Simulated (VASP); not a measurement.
# BN (F-43m) in VASP: single point with LDA

Aim: the single point of BN with LDA.

Everything below comes from runs of VASP 6.6.1. Logs are shortened: lines on timing, memory, paths and dates and some standing lists are left out, and cuts for length are marked.

### Step 1. The cell of the first run

It takes space group F-43m (No. 216, cubic). Conventional cell: a = 3.544 Å, b = 3.544 Å, c = 3.544 Å, α = 90.00°, β = 90.00°, γ = 90.00°. Within 2.0 Å of B (site symmetry -43m) lie 4 N at 1.53 Å. N (site symmetry -43m) has 4 B at 1.53 Å within 2.0 Å.

### Step 2. Single point, LDA (5.56 Å³/atom)

Input file INCAR:

```
SYSTEM = BN
PREC = Accurate
ENCUT = 1330
EDIFF = 1E-6
ISMEAR = 0
SIGMA = 0.02
LREAL = .False.
LASPH = .True.
NELM = 120
ALGO = Normal
ISIF = 2
LWAVE = .False.
LCHARG = .True.
LELF = .True.
LVHAR = .True.
NBANDS = 11
GGA_COMPAT = .False.
```

Input file KPOINTS:

```
regular mesh
0
Gamma
  12 12 12
  0 0 0
```

Input file POSCAR:

```
BN
1.0
    0.0000000000      1.7718592656      1.7718592656
    1.7718592656      0.0000000000      1.7718592656
    1.7718592656      1.7718592656      0.0000000000
B N
1 1
Direct
    0.0000000000      0.0000000000      0.0000000000
    0.2500000000      0.2500000000      0.2500000000
```

Potentials or basis: VASP PAW LDA potentials, release 64 (B_h, N_h).

The run is started by

```sh
$ cat potpaw_LDA.64/B_h/POTCAR potpaw_LDA.64/N_h/POTCAR > POTCAR
$ mpirun -np 1 vasp_std > vasp.out
```

OUTCAR:

```text
SYSTEM = BN
   PREC = Accurate
   ENCUT = 1330
   EDIFF = 1E-6
   ISMEAR = 0
   LREAL = .False.
   LASPH = .True.
   NELM = 120
   ISIF = 2

 ion  position               nearest neighbor table
   1  0.000  0.000  0.000-
   2  0.250  0.250  0.250-

  LATTYP: Found a face centered cubic cell.
 ALAT       =     3.5437185312

  Lattice vectors:

 A1 = (   0.0000000000,   1.7718592656,   1.7718592656)
 A2 = (   1.7718592656,   0.0000000000,   1.7718592656)
 A3 = (   1.7718592656,   1.7718592656,   0.0000000000)

Analysis of symmetry for initial positions (statically):
=====================================================================
 Subroutine PRICEL returns:
 Original cell was already a primitive cell.

 Routine SETGRP: Setting up the symmetry group for a
 face centered cubic supercell.

 Subroutine GETGRP returns: Found 24 space group operations
 (whereof 24 operations were pure point group operations)
 out of a pool of 48 trial point group operations.

The static configuration has the point symmetry T_d .

Analysis of symmetry for dynamics (positions and initial velocities):
=====================================================================
 Subroutine PRICEL returns:
 Original cell was already a primitive cell.

 Routine SETGRP: Setting up the symmetry group for a
 face centered cubic supercell.

 Subroutine GETGRP returns: Found 24 space group operations
 (whereof 24 operations were pure point group operations)
 out of a pool of 48 trial point group operations.

The dynamic configuration has the point symmetry T_d .

 Subroutine INISYM returns: Found 24 space group operations
 (whereof 24 operations are pure point group operations),
 and found     1 'primitive' translations

----------------------------------------------------------------------------------------

                                     Primitive cell

  volume of cell :      11.1255

  direct lattice vectors                    reciprocal lattice vectors
     0.000000000  1.771859266  1.771859266    -0.282189455  0.282189455  0.282189455
     1.771859266  0.000000000  1.771859266     0.282189455 -0.282189455  0.282189455
     1.771859266  1.771859266  0.000000000     0.282189455  0.282189455 -0.282189455

  length of vectors
     2.505787404  2.505787404  2.505787404     0.488766473  0.488766473  0.488766473

  position of ions in fractional coordinates (direct lattice)
     0.000000000  0.000000000  0.000000000
     0.250000000  0.250000000  0.250000000

  ion indices of the primitive-cell ions
   primitive index   ion index
                 1           1
                 2           2

----------------------------------------------------------------------------------------

 KPOINTS: regular mesh

Automatic generation of k-mesh.
 Grid dimensions read from file:
 generate k-points for:   12   12   12

 Generating k-lattice:

  Cartesian coordinates                     Fractional coordinates (reciprocal lattice)
    -0.023515788  0.023515788  0.023515788     0.083333333  0.000000000  0.000000000
     0.023515788 -0.023515788  0.023515788     0.000000000  0.083333333  0.000000000
     0.023515788  0.023515788 -0.023515788     0.000000000  0.000000000  0.083333333

  Length of vectors
     0.040730539  0.040730539  0.040730539

  Shift w.r.t. Gamma in fractional coordinates (k-lattice)
     0.000000000  0.000000000  0.000000000

 Subroutine IBZKPT returns following result:
 ===========================================

 Found     72 irreducible k-points:

 Following reciprocal coordinates:
            Coordinates               Weight
  0.000000  0.000000  0.000000      1.000000
  0.083333  0.000000  0.000000      8.000000
  0.166667  0.000000  0.000000      8.000000
  0.250000  0.000000  0.000000      8.000000
  0.333333  0.000000  0.000000      8.000000
  0.416667  0.000000  0.000000      8.000000
[... 16 lines left out ...]
  0.500000  0.166667  0.000000     24.000000
 -0.416667  0.166667  0.000000     24.000000
 [... further k-points ...]
   k-points           NKPTS =     72   k-points in BZ     NKDIM =     72   number of bands    NBANDS=     11
   number of dos      NEDOS =    301   number of ions     NIONS =      2
   total plane-waves  NPLWV =  27000
   dimension x,y,z NGX =    30 NGY =   30 NGZ =   30
   dimension x,y,z NGXF=    60 NGYF=   60 NGZF=   60
   ions per type =               1   1
   NGX,Y,Z   is equivalent  to a cutoff of  19.90, 19.90, 19.90 a.u.
   NGXF,Y,Z  is equivalent  to a cutoff of  39.81, 39.81, 39.81 a.u.
 SYSTEM =  BN
   PREC   = accura    normal or accurate (medium, high low for compatibility)
   ISTART =      0    job   : 0-new  1-cont  2-samecut
   ICHARG =      2    charge: 1-file 2-atom 10-const
   ISPIN  =      1    spin polarized calculation?
   LNONCOLLINEAR =      F non collinear calculations
   LSORBIT =      F    spin-orbit coupling
   LASPH  =      T    aspherical Exc in radial PAW
   ENCUT  = 1330.0 eV  97.75 Ry    9.89 a.u.   7.45  7.45  7.45*2*pi/ulx,y,z
   NELM   =    120;   NELMIN=  2; NELMDL= -5     # of ELM steps
   EDIFF  = 0.1E-05   stopping-criterion for ELM
   LREAL  =      F    real-space projection
   EDIFFG = 0.1E-04   stopping-criterion for IOM
   NSW    =      0    number of steps for IOM
   IBRION =     -1    ionic relax: 0-MD 1-quasi-New 2-CG
   NFREE  =      0    steps in history (QN), initial steepest desc. (CG)
   ISIF   =      2    stress and relaxation
   ISYM   =      2    0-nonsym 1-usesym 2-fastsym
   POTIM  = 0.5000    time-step for ionic-motion
   TEBEG  =    0.0;   TEEND  =   0.0 temperature during run
   PSTRESS=    0.0 pullay stress
   NELECT =       8.0000    total number of electrons
   NUPDOWN=      -1.0000    fix difference up-down
   EMIN   =  10.00;   EMAX   =-10.00  energy-range for DOS
   EFERMI =   0.00;   METHOD = LEGACY
   ISMEAR =     0;   SIGMA  =   0.02  broadening in eV -4-tet -1-fermi 0-gaus
   EFERMI_NEDOS =   21; number of points for ismear=-14 and -15
   IALGO  =     38    algorithm
   IMIX   =      4    mixing-type and parameters
     AMIX     =   0.40;   BMIX     =  1.00
     AMIX_MAG =   1.60;   BMIX_MAG =  1.00
  volume/ion in A,a.u.               =       5.56        37.54
  Fermi-wavevector in a.u.,A,eV,Ry     =   1.466670  2.771604 29.267758  2.151120
  Thomas-Fermi vector in A             =   2.582379
   LORBIT       =      0    0 simple, 1 ext, 2 COOP (PROOUT), +10 PAW based schemes
   GGA     = CA    functional components
   LHFCALC =     F    Hartree Fock is set to
   AEXX    =    0.0000 exact exchange contribution
   IVDW    =     0    specifies the selected vdW correction
   LEPSILON=     F    determine dielectric tensor
   LRPA    =     F    only Hartree local field effects (RPA)
 non-spin polarized calculation
 Gauss-broadening in eV      SIGMA  =   0.02
  energy-cutoff  :     1330.00
  volume of cell :       11.13
 maximum number of plane-waves:      1245
 NGX is ok and might be reduce to    30

 number of electron       8.0000000 magnetization

 Free energy of the ion-electron system (eV)
  ---------------------------------------------------
  ext. energy  EPLUGINS =         0.00000000
  ---------------------------------------------------
  free energy    TOTEN  =       -19.40480609 eV

  energy without entropy =      -19.40480609  energy(sigma->0) =      -19.40480609

 E-fermi :   9.8043     XC(G=0): -13.5634

 val. band max:        9.7041245642   @ k =   0.0000   0.0000   0.0000
 cond. band min:      14.1218099546   @ k =   0.5000   0.5000   0.0000
 fundamental gap:      4.4176853905
 Fermi energy:         9.8042902034

 k-point     1 :       0.0000    0.0000    0.0000
  band No.  band energies     occupation
      1     -11.0585      2.00000
      2       9.7041      2.00000
      3       9.7041      2.00000
      4       9.7041      2.00000
      5      18.6742      0.00000
      6      18.6742      0.00000
      7      18.6742      0.00000
      8      21.1297      0.00000
      9      35.3438      0.00000
     10      38.2229      0.00000
     11      38.2229      0.00000

 k-point     2 :       0.0833    0.0000    0.0000
  band No.  band energies     occupation
      1     -10.8808      2.00000
      2       8.7611      2.00000
      3       9.5094      2.00000
      4       9.5094      2.00000
      5      18.9674      0.00000
      6      18.9674      0.00000
      7      18.9809      0.00000
      8      21.6246      0.00000
      9      34.9301      0.00000
     10      35.7893      0.00000
     11      35.7893      0.00000

 k-point     3 :       0.1667    0.0000    0.0000
  band No.  band energies     occupation
      1     -10.3534      2.00000
      2       6.5825      2.00000
      3       9.0384      2.00000
      4       9.0384      2.00000
      5      19.4906      0.00000
      6      19.6430      0.00000
      7      19.6430      0.00000
      8      22.8107      0.00000
      9      34.1320      0.00000
     10      34.1599      0.00000
     11      34.1599      0.00000

 k-point     4 :       0.2500    0.0000    0.0000
  band No.  band energies     occupation
      1      -9.4970      2.00000
      2       4.0098      2.00000
      3       8.4983      2.00000
      4       8.4983      2.00000
      5      19.9616      0.00000
      6      20.2742      0.00000
      7      20.2742      0.00000
      8      23.9873      0.00000
      9      33.5663      0.00000
     10      33.7534      0.00000
     11      33.7534      0.00000

 k-point     5 :       0.3333    0.0000    0.0000
  band No.  band energies     occupation
      1      -8.3684      2.00000
      2       1.4960      2.00000
      3       8.0399      2.00000
      4       8.0399      2.00000
      5      20.3586      0.00000
      6      20.5783      0.00000
      7      20.5783      0.00000
      8      24.7774      0.00000
      9      33.4264      0.00000
     10      34.6197      0.00000
     11      34.6197      0.00000
[... 211 lines left out ...]
 k-point    21 :       0.3333    0.1667    0.0000
  band No.  band energies     occupation
      1      -8.5562      2.00000
      2       3.3961      2.00000
      3       6.7375      2.00000
      4       7.1203      2.00000
      5      17.9957      0.00000
      6      22.6044      0.00000
      7      22.8824      0.00000
      8      22.9701      0.00000
      9      29.6486      0.00000
     10      37.0693      0.00000
     11      38.5301      0.00000

 k-point    22 :       0.4167    0.1667    0.0000
  band No.  band energies     occupation
      1      -7.4031      2.00000
      2       1.1705      2.00000
      3       6.4367      2.00000
      4       6.5460      2.00000
      5      18.3939      0.00000
      6      22.7334      0.00000
      7      22.9490      0.00000
      8      24.0169      0.00000
      9      30.5634      0.00000
     10      36.8536      0.00000
     11      38.8515      0.00000

 k-point    23 :       0.5000    0.1667    0.0000
  band No.  band energies     occupation
      1      -6.3184      2.00000
      2      -0.5301      2.00000
      3       5.8158      2.00000
      4       6.6271      2.00000
      5      18.7300      0.00000
      6      22.6746      0.00000
      7      22.7675      0.00000
      8      25.3488      0.00000
      9      30.9192      0.00000
     10      37.0514      0.00000
     11      38.0295      0.00000

 k-point    24 :      -0.4167    0.1667    0.0000
  band No.  band energies     occupation
      1      -6.1014      2.00000
      2      -0.8360      2.00000
      3       5.3857      2.00000
      4       6.9653      2.00000
      5      19.1858      0.00000
      6      22.2557      0.00000
      7      22.6521      0.00000
      8      26.0113      0.00000
      9      31.2071      0.00000
     10      35.6370      0.00000
     11      37.3235      0.00000

 [... further k-points ...]

------------------------ aborting loop because EDIFF is reached ----------------------------------------

  FORCE on cell =-STRESS in cart. coord.  units (eV):
  Direction    XX          YY          ZZ          XY          YZ          ZX
  --------------------------------------------------------------------------------------
  -------------------------------------------------------------------------------------
  Total        0.9710148      0.9710148      0.9710148      0.0000000      0.0000000      0.0000000
  in kB      139.8359231    139.8359231    139.8359231      0.0000000      0.0000000      0.0000000
  external PRESSURE =     139.8359231 kB  Pullay stress =       0.0000000 kB

 VOLUME and BASIS-vectors are now :
 -----------------------------------------------------------------------------
  energy-cutoff  :     1330.00
  volume of cell :       11.13
      direct lattice vectors                 reciprocal lattice vectors
     0.000000000  1.771859266  1.771859266    -0.282189455  0.282189455  0.282189455
     1.771859266  0.000000000  1.771859266     0.282189455 -0.282189455  0.282189455
     1.771859266  1.771859266  0.000000000     0.282189455  0.282189455 -0.282189455

 POSITION                                       TOTAL-FORCE (eV/Angst)
 -----------------------------------------------------------------------------------
      0.00000      0.00000      0.00000        -0.000000     -0.000000     -0.000000
      0.88593      0.88593      0.88593         0.000000      0.000000      0.000000
 -----------------------------------------------------------------------------------
    total drift:                                0.000000      0.000000     -0.000000

  FREE ENERGIE OF THE ION-ELECTRON SYSTEM (eV)
  ---------------------------------------------------
  free  energy   TOTEN  =       -19.4048060945 eV

  energy  without entropy=      -19.4048060945  energy(sigma->0) =      -19.40480609
```

Run time: 31 s. Hardware: 1 thread of AMD EPYC 7R13 (Zen 3), shared host; peak memory 0.13 GiB.

What came out:

| Quantity | Value |
| --- | --- |
| Free energy | -19.4048 eV |
| Pressure | 14.0 GPa |
| Band gap on the k mesh | 4.42 eV (least direct gap 8.97 eV) |

Caveat: the cell stands under pressure.
